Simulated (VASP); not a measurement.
# TaIn4 (P6/mmm) in VASP: a series of runs

TaIn4 is run at these levels: PBE; tasks: single point.

Everything below comes from runs of VASP 6.6.1. Logs are shortened: lines on timing, memory, paths and dates and some standing lists are left out, and cuts for length are marked.

## (1) The cell of the first run

Symmetry: P6/mmm, No. 191, hexagonal system. The conventional cell has a = 4.860 Å, b = 4.860 Å, c = 6.322 Å, α = 90.00°, β = 90.00°, γ = 120.00°. Within 4.2 Å of Ta (site symmetry 6/mmm) lie 12 In at 3.22 Å. In (site symmetry 3m) has 5 In at 2.81 to 3.17 Å and 3 Ta at 3.22 Å within 3.7 Å.

The cell was generated, and may not be a known phase.

## (2) Single point, PBE

INCAR reads:

```
SYSTEM = TaIn4
  PREC = Accurate
  ENCUT = 500
  EDIFF = 1E-6
  ISMEAR = 0
  SIGMA = 0.2
  LREAL = .FALSE.
  LASPH = .TRUE.
  NELM = 120
  ALGO = Normal
  ISIF = 2
  LWAVE = .FALSE.
  LCHARG = .FALSE.
  GGA = PE
  NBANDS = 40
  GGA_COMPAT = .FALSE.
```

KPOINTS reads:

```
regular mesh
0
G
  4 4 3
  0 0 0
```

POSCAR reads:

```
TaIn4
1.0
    4.8599287660      0.0000000000      0.0000000000
   -2.4299643830      4.2088217720      0.0000000000
    0.0000000000      0.0000000000      6.3215184684
Ta In
1 4
Direct
    0.0000000000      0.0000000000      0.5000000000
    0.3333333333      0.6666666667      0.7488969458
    0.6666666667      0.3333333333      0.7488969458
    0.6666666667      0.3333333333      0.2511030542
    0.3333333333      0.6666666667      0.2511030542
```

Potentials or basis: VASP PAW PBE potentials, release 64 (Ta_pv, In_d).

Started as:

```
$ cat potpaw_PBE.64/Ta_pv/POTCAR potpaw_PBE.64/In_d/POTCAR > POTCAR
$ mpirun -np 1 vasp_std > vasp.out
```

OUTCAR:

```text
SYSTEM = TaIn4
   PREC = Accurate
   ENCUT = 500
   EDIFF = 1E-6
   ISMEAR = 0
   LREAL = .FALSE.
   LASPH = .TRUE.
   NELM = 120
   ISIF = 2
   GGA = PE

 ion  position               nearest neighbor table
   1  0.000  0.000  0.500-   2 3.22   3 3.22   4 3.22   5 3.22   3 3.22   4 3.22   2 3.22   5 3.22
                             3 3.22   4 3.22   2 3.22   5 3.22
   2  0.333  0.667  0.749-   3 2.81   3 2.81   3 2.81   5 3.15   5 3.17   1 3.22   1 3.22   1 3.22

   3  0.667  0.333  0.749-   2 2.81   2 2.81   2 2.81   4 3.15   4 3.17   1 3.22   1 3.22   1 3.22

   4  0.667  0.333  0.251-   5 2.81   5 2.81   5 2.81   3 3.15   3 3.17   1 3.22   1 3.22   1 3.22

   5  0.333  0.667  0.251-   4 2.81   4 2.81   4 2.81   2 3.15   2 3.17   1 3.22   1 3.22   1 3.22

  LATTYP: Found a hexagonal cell.
 ALAT       =     4.8599287660
 C/A-ratio  =     1.3007430299

  Lattice vectors:

 A1 = (   4.8599287660,   0.0000000000,   0.0000000000)
 A2 = (  -2.4299643830,   4.2088217720,   0.0000000000)
 A3 = (   0.0000000000,   0.0000000000,   6.3215184684)

Analysis of symmetry for initial positions (statically):
=====================================================================
 Subroutine PRICEL returns:
 Original cell was already a primitive cell.

 Routine SETGRP: Setting up the symmetry group for a
 hexagonal supercell.

 Subroutine GETGRP returns: Found 24 space group operations
 (whereof 24 operations were pure point group operations)
 out of a pool of 24 trial point group operations.

The static configuration has the point symmetry D_6h.

Analysis of symmetry for dynamics (positions and initial velocities):
=====================================================================
 Subroutine PRICEL returns:
 Original cell was already a primitive cell.

 Routine SETGRP: Setting up the symmetry group for a
 hexagonal supercell.

 Subroutine GETGRP returns: Found 24 space group operations
 (whereof 24 operations were pure point group operations)
 out of a pool of 24 trial point group operations.

The dynamic configuration has the point symmetry D_6h.

 Subroutine INISYM returns: Found 24 space group operations
 (whereof 24 operations are pure point group operations),
 and found     1 'primitive' translations

----------------------------------------------------------------------------------------

                                     Primitive cell

  volume of cell :     129.3040

  direct lattice vectors                    reciprocal lattice vectors
     4.859928766  0.000000000  0.000000000     0.205764333  0.118798093  0.000000000
    -2.429964383  4.208821772  0.000000000     0.000000000  0.237596186  0.000000000
     0.000000000  0.000000000  6.321518468     0.000000000  0.000000000  0.158189841

  length of vectors
     4.859928766  4.859928766  6.321518468     0.237596186  0.237596186  0.158189841

  position of ions in fractional coordinates (direct lattice)
     0.000000000  0.000000000  0.500000000
     0.333333333  0.666666667  0.748896946
     0.666666667  0.333333333  0.748896946
     0.666666667  0.333333333  0.251103054
     0.333333333  0.666666667  0.251103054

  ion indices of the primitive-cell ions
   primitive index   ion index
                 1           1
                 2           2
                 3           3
                 4           4
                 5           5

----------------------------------------------------------------------------------------

 KPOINTS: regular mesh

Automatic generation of k-mesh.
 Grid dimensions read from file:
 generate k-points for:    4    4    3

 Generating k-lattice:

  Cartesian coordinates                     Fractional coordinates (reciprocal lattice)
     0.051441083  0.029699523  0.000000000     0.250000000 -0.000000000  0.000000000
     0.000000000  0.059399046  0.000000000     0.000000000  0.250000000  0.000000000
     0.000000000  0.000000000  0.052729947     0.000000000  0.000000000  0.333333333

  Length of vectors
     0.059399046  0.059399046  0.052729947

  Shift w.r.t. Gamma in fractional coordinates (k-lattice)
     0.000000000  0.000000000  0.000000000

 Subroutine IBZKPT returns following result:
 ===========================================

 Found      8 irreducible k-points:

 Following reciprocal coordinates:
            Coordinates               Weight
  0.000000  0.000000  0.000000      1.000000
  0.250000 -0.000000  0.000000      6.000000
  0.500000 -0.000000  0.000000      3.000000
  0.250000  0.250000  0.000000      6.000000
  0.000000  0.000000  0.333333      2.000000
  0.250000 -0.000000  0.333333     12.000000
  0.500000 -0.000000  0.333333      6.000000
  0.250000  0.250000  0.333333     12.000000
   k-points           NKPTS =      8   k-points in BZ     NKDIM =      8   number of bands    NBANDS=     40
   number of dos      NEDOS =    301   number of ions     NIONS =      5
   total plane-waves  NPLWV =  62208
   dimension x,y,z NGX =    36 NGY =   36 NGZ =   48
   dimension x,y,z NGXF=    72 NGYF=   72 NGZF=   96
   ions per type =               1   4
   NGX,Y,Z   is equivalent  to a cutoff of  12.31, 12.31, 12.62 a.u.
   NGXF,Y,Z  is equivalent  to a cutoff of  24.63, 24.63, 25.25 a.u.
 SYSTEM =  TaIn4
   PREC   = accura    normal or accurate (medium, high low for compatibility)
   ISTART =      0    job   : 0-new  1-cont  2-samecut
   ICHARG =      2    charge: 1-file 2-atom 10-const
   ISPIN  =      1    spin polarized calculation?
   LNONCOLLINEAR =      F non collinear calculations
   LSORBIT =      F    spin-orbit coupling
   LASPH  =      T    aspherical Exc in radial PAW
   ENCUT  =  500.0 eV  36.75 Ry    6.06 a.u.   8.86  8.86 11.53*2*pi/ulx,y,z
   NELM   =    120;   NELMIN=  2; NELMDL= -5     # of ELM steps
   EDIFF  = 0.1E-05   stopping-criterion for ELM
   LREAL  =      F    real-space projection
[... 7 lines left out ...]
   TEBEG  =    0.0;   TEEND  =   0.0 temperature during run
   PSTRESS=    0.0 pullay stress
   NELECT =      63.0000    total number of electrons
   NUPDOWN=      -1.0000    fix difference up-down
   EMIN   =  10.00;   EMAX   =-10.00  energy-range for DOS
   EFERMI =   0.00;   METHOD = LEGACY
   ISMEAR =     0;   SIGMA  =   0.20  broadening in eV -4-tet -1-fermi 0-gaus
   EFERMI_NEDOS =   21; number of points for ismear=-14 and -15
   IALGO  =     38    algorithm
   IMIX   =      4    mixing-type and parameters
     AMIX     =   0.40;   BMIX     =  1.00
     AMIX_MAG =   1.60;   BMIX_MAG =  1.00
  volume/ion in A,a.u.               =      25.86       174.52
  Fermi-wavevector in a.u.,A,eV,Ry     =   1.288203  2.434351 22.578428  1.659468
  Thomas-Fermi vector in A             =   2.420171
   LORBIT       =      0    0 simple, 1 ext, 2 COOP (PROOUT), +10 PAW based schemes
   GGA     = PE    functional components
   LHFCALC =     F    Hartree Fock is set to
   AEXX    =    0.0000 exact exchange contribution
   IVDW    =     0    specifies the selected vdW correction
   LEPSILON=     F    determine dielectric tensor
   LRPA    =     F    only Hartree local field effects (RPA)
 non-spin polarized calculation
 Gauss-broadening in eV      SIGMA  =   0.20
  energy-cutoff  :      500.00
  volume of cell :      129.30
 maximum number of plane-waves:      3301
 NGX is ok and might be reduce to    36

 number of electron      63.0000014 magnetization

 Free energy of the ion-electron system (eV)
  ---------------------------------------------------
  ext. energy  EPLUGINS =         0.00000000
  ---------------------------------------------------
  free energy    TOTEN  =       -19.33335721 eV

  energy without entropy =      -19.22217594  energy(sigma->0) =      -19.27776658

 E-fermi :   6.6795     XC(G=0): -10.2403

 val. band max:        6.6495110868   @ k =   0.2500  -0.0000   0.3333
 cond. band min:       6.6948860980   @ k =   0.2500   0.2500   0.3333
 fundamental gap:      0.0453750111
 Fermi energy:         6.6795002538

 k-point     1 :       0.0000    0.0000    0.0000
  band No.  band energies     occupation
      1     -28.6007      2.00000
      2     -28.5247      2.00000
      3     -28.5247      2.00000
      4      -8.3630      2.00000
      5      -8.1430      2.00000
      6      -8.1430      2.00000
[... 32 lines left out ...]
     39       9.2994      0.00000
     40       9.5650      0.00000

 k-point     2 :       0.2500   -0.0000    0.0000
  band No.  band energies     occupation
      1     -28.6005      2.00000
      2     -28.5261      2.00000
      3     -28.5251      2.00000
      4      -8.3452      2.00000
      5      -8.2114      2.00000
      6      -8.2042      2.00000
[... 32 lines left out ...]
     39      11.1051      0.00000
     40      11.4068      0.00000

 k-point     3 :       0.5000   -0.0000    0.0000
  band No.  band energies     occupation
      1     -28.6004      2.00000
      2     -28.5274      2.00000
      3     -28.5254      2.00000
      4      -8.3498      2.00000
      5      -8.2837      2.00000
      6      -8.2739      2.00000
[... 32 lines left out ...]
     39      11.5056      0.00000
     40      11.7737      0.00000

 k-point     4 :       0.2500    0.2500    0.0000
  band No.  band energies     occupation
      1     -28.6004      2.00000
      2     -28.5269      2.00000
      3     -28.5259      2.00000
      4      -8.3828      2.00000
      5      -8.3334      2.00000
      6      -8.2774      2.00000
[... 32 lines left out ...]
     39      11.7676      0.00000
     40      12.6506      0.00000

 k-point     5 :       0.0000    0.0000    0.3333
  band No.  band energies     occupation
      1     -28.6007      2.00000
      2     -28.5247      2.00000
      3     -28.5247      2.00000
      4      -8.2703      2.00000
      5      -8.0939      2.00000
      6      -8.0939      2.00000
[... 32 lines left out ...]
     39      10.2842      0.00000
     40      10.2842      0.00000

 k-point     6 :       0.2500   -0.0000    0.3333
  band No.  band energies     occupation
      1     -28.6005      2.00000
      2     -28.5260      2.00000
      3     -28.5251      2.00000
      4      -8.2733      2.00000
      5      -8.1998      2.00000
      6      -8.1982      2.00000
[... 32 lines left out ...]
     39      10.5289      0.00000
     40      11.1769      0.00000

 k-point     7 :       0.5000   -0.0000    0.3333
  band No.  band energies     occupation
      1     -28.6004      2.00000
      2     -28.5274      2.00000
      3     -28.5254      2.00000
      4      -8.3240      2.00000
      5      -8.2822      2.00000
      6      -8.2773      2.00000
[... 32 lines left out ...]
     39      11.8675      0.00000
     40      12.4829      0.00000

 k-point     8 :       0.2500    0.2500    0.3333
  band No.  band energies     occupation
      1     -28.6004      2.00000
      2     -28.5269      2.00000
      3     -28.5259      2.00000
      4      -8.3689      2.00000
      5      -8.3441      2.00000
      6      -8.2092      2.00000
[... 32 lines left out ...]
     39      11.2093      0.00000
     40      11.5846      0.00000

------------------------ aborting loop because EDIFF is reached ----------------------------------------

  FORCE on cell =-STRESS in cart. coord.  units (eV):
  Direction    XX          YY          ZZ          XY          YZ          ZX
  --------------------------------------------------------------------------------------
  -------------------------------------------------------------------------------------
  Total       -0.0337001     -0.0337001      0.0404333      0.0000000     -0.0000000      0.0000000
  in kB       -0.4175706     -0.4175706      0.5010001      0.0000000     -0.0000000      0.0000000
  external PRESSURE =      -0.1113803 kB  Pullay stress =       0.0000000 kB

 VOLUME and BASIS-vectors are now :
 -----------------------------------------------------------------------------
  energy-cutoff  :      500.00
  volume of cell :      129.30
      direct lattice vectors                 reciprocal lattice vectors
     4.859928766  0.000000000  0.000000000     0.205764333  0.118798093  0.000000000
    -2.429964383  4.208821772  0.000000000     0.000000000  0.237596186  0.000000000
     0.000000000  0.000000000  6.321518468     0.000000000  0.000000000  0.158189841

 POSITION                                       TOTAL-FORCE (eV/Angst)
 -----------------------------------------------------------------------------------
      0.00000      0.00000      3.16076        -0.000000      0.000000     -0.000000
     -0.00000      2.80588      4.73417         0.000000     -0.000000     -0.001181
      2.42996      1.40294      4.73417        -0.000000      0.000000     -0.001181
      2.42996      1.40294      1.58735        -0.000000      0.000000      0.001181
     -0.00000      2.80588      1.58735         0.000000      0.000000      0.001181
 -----------------------------------------------------------------------------------
    total drift:                                0.000000     -0.000000      0.000000

  FREE ENERGIE OF THE ION-ELECTRON SYSTEM (eV)
  ---------------------------------------------------
  free  energy   TOTEN  =       -19.3333572088 eV

  energy  without entropy=      -19.2221759412  energy(sigma->0) =      -19.27776658
```

Wall time 48 s (1 thread of Intel Xeon (Emerald Rapids), shared host); peak memory 0.25 GiB.

What came out:

- Free energy: -19.3334 eV
- Pressure: 0.0 GPa
- Band gap on the k mesh: zero (an odd number of electrons rules out a gap without spin polarisation)

Caveat: the k points lie up to 0.37 Å⁻¹ apart, too coarse for converged energies and pressures of a metal; spin-orbit coupling is left out, which moves the levels of the heavy elements.

## (3) Single point, PBE

This run uses another cell than the first one, of 36.16 Å³/atom.

INCAR reads:

```
SYSTEM = TaIn4
PREC     = Accurate       ! precision mode
ENCUT    = 500            ! plane-wave cutoff, eV
EDIFF    = 1E-6           ! SCF threshold, eV
ISMEAR   = 0              ! smearing method
SIGMA    = 0.2            ! smearing width, eV
LREAL    = .FALSE.        ! projectors in reciprocal space
LASPH    = .TRUE.         ! aspherical terms in the spheres
NELM     = 120            ! most SCF steps
ALGO     = Normal         ! electronic algorithm
ISIF     = 2              ! what is computed and relaxed
LWAVE    = .FALSE.        ! write WAVECAR
LCHARG   = .TRUE.         ! write CHGCAR
GGA      = PE             ! functional
LELF     = .TRUE.         ! ELF
LVHAR    = .TRUE.       
NBANDS   = 40             ! bands
GGA_COMPAT= .FALSE.
```

KPOINTS reads:

```
Automatic mesh
0
G
  4 4 3
  0 0 0
```

POSCAR reads:

```
TaIn4
1.0
    6.1970915706      0.0000000000      0.0000000000
   -3.0985457853      5.3668387297      0.0000000000
    0.0000000000      0.0000000000      5.4358434524
Ta In
1 4
Direct
    0.0000000000      0.0000000000      0.5000000000
    0.5000000000      0.0000000000      0.0000000000
    0.0000000000      0.5000000000      0.0000000000
    0.5000000000      0.5000000000      0.0000000000
    0.0000000000      0.0000000000      0.0000000000
```

Potentials or basis: VASP PAW PBE potentials, release 64 (Ta_pv, In_d).

Started as:

```
$ cat potpaw_PBE.64/Ta_pv/POTCAR potpaw_PBE.64/In_d/POTCAR > POTCAR
$ mpirun -np 1 vasp_std > vasp.out
```

OUTCAR:

```text
SYSTEM = TaIn4
   PREC = Accurate
   ENCUT = 500
   EDIFF = 1E-6
   ISMEAR = 0
   LREAL = .FALSE.
   LASPH = .TRUE.
   NELM = 120
   ISIF = 2
   GGA = PE

 ion  position               nearest neighbor table
   1  0.000  0.000  0.500-   5 2.72   5 2.72
   2  0.500  0.000  0.000-   3 3.10   4 3.10   4 3.10   3 3.10   5 3.10   5 3.10
   3  0.000  0.500  0.000-   2 3.10   5 3.10   5 3.10   2 3.10   4 3.10   4 3.10
   4  0.500  0.500  0.000-   2 3.10   5 3.10   2 3.10   5 3.10   3 3.10   3 3.10
   5  0.000  0.000  0.000-   1 2.72   1 2.72   4 3.10   3 3.10   3 3.10   4 3.10   2 3.10   2 3.10

  LATTYP: Found a hexagonal cell.
 ALAT       =     6.1970915706
 C/A-ratio  =     0.8771604212

  Lattice vectors:

 A1 = (   6.1970915706,   0.0000000000,   0.0000000000)
 A2 = (  -3.0985457853,   5.3668387297,   0.0000000000)
 A3 = (   0.0000000000,   0.0000000000,   5.4358434524)

Analysis of symmetry for initial positions (statically):
=====================================================================
 Subroutine PRICEL returns:
 Original cell was already a primitive cell.

 Routine SETGRP: Setting up the symmetry group for a
 hexagonal supercell.
[... 158 lines left out ...]

 val. band max:        3.5834806887   @ k =   0.5000   0.0000   0.0000
 cond. band min:       3.6786518347   @ k =   0.5000   0.0000   0.3333
 fundamental gap:      0.0951711459
 Fermi energy:         3.6374852912

 k-point     1 :       0.0000    0.0000    0.0000
  band No.  band energies     occupation
      1     -31.9339      2.00000
      2     -31.9339      2.00000
      3     -31.4406      2.00000
      4     -11.2718      2.00000
      5     -11.2363      2.00000
      6     -11.2363      2.00000
[... 333 lines left out ...]
     39       7.0190      0.00000
     40       7.2349      0.00000

------------------------ aborting loop because EDIFF is reached ----------------------------------------

  FORCE on cell =-STRESS in cart. coord.  units (eV):
  Direction    XX          YY          ZZ          XY          YZ          ZX
  --------------------------------------------------------------------------------------
  -------------------------------------------------------------------------------------
  Total        0.1798491      0.1798491     -0.2269299      0.0000000      0.0000000      0.0000000
  in kB        1.5938430      1.5938430     -2.0110783      0.0000000      0.0000000      0.0000000
  external PRESSURE =       0.3922025 kB  Pullay stress =       0.0000000 kB

 VOLUME and BASIS-vectors are now :
 -----------------------------------------------------------------------------
  energy-cutoff  :      500.00
  volume of cell :      180.79
      direct lattice vectors                 reciprocal lattice vectors
     6.197091571  0.000000000  0.000000000     0.161366020  0.093164715  0.000000000
    -3.098545785  5.366838730  0.000000000     0.000000000  0.186329430  0.000000000
     0.000000000  0.000000000  5.435843452     0.000000000  0.000000000  0.183964091

 POSITION                                       TOTAL-FORCE (eV/Angst)
 -----------------------------------------------------------------------------------
      0.00000      0.00000      2.71792        -0.000000      0.000000      0.000000
      3.09855      0.00000      0.00000        -0.000000      0.000000      0.000000
     -1.54927      2.68342      0.00000        -0.000000      0.000000      0.000000
      1.54927      2.68342      0.00000         0.000000      0.000000      0.000000
      0.00000      0.00000      0.00000        -0.000000      0.000000      0.000000
 -----------------------------------------------------------------------------------
    total drift:                               -0.000000      0.000000      0.000000

  FREE ENERGIE OF THE ION-ELECTRON SYSTEM (eV)
  ---------------------------------------------------
  free  energy   TOTEN  =       -15.2984076008 eV

  energy  without entropy=      -15.1283092573  energy(sigma->0) =      -15.21335843
```

It took 73 s on 1 thread of Intel Xeon 8481C, shared host; peak memory 0.3 GiB.

Results:

```
Free energy            : -15.2984 eV
Pressure               : 0.0 GPa
Band gap on the k mesh : zero (an odd number of electrons rules out a gap without spin polarisation)
```

Stress tensor (GPa, compression positive):
```
 0.16  0.00  0.00
 0.00  0.16  0.00
 0.00  0.00 -0.20
```

Caveat: the k points lie up to 0.39 Å⁻¹ apart, too coarse for converged energies and pressures of a metal; spin-orbit coupling is left out, which moves the levels of the heavy elements.

The gap in the log of VASP goes by the Fermi energy; the results here count the filled bands.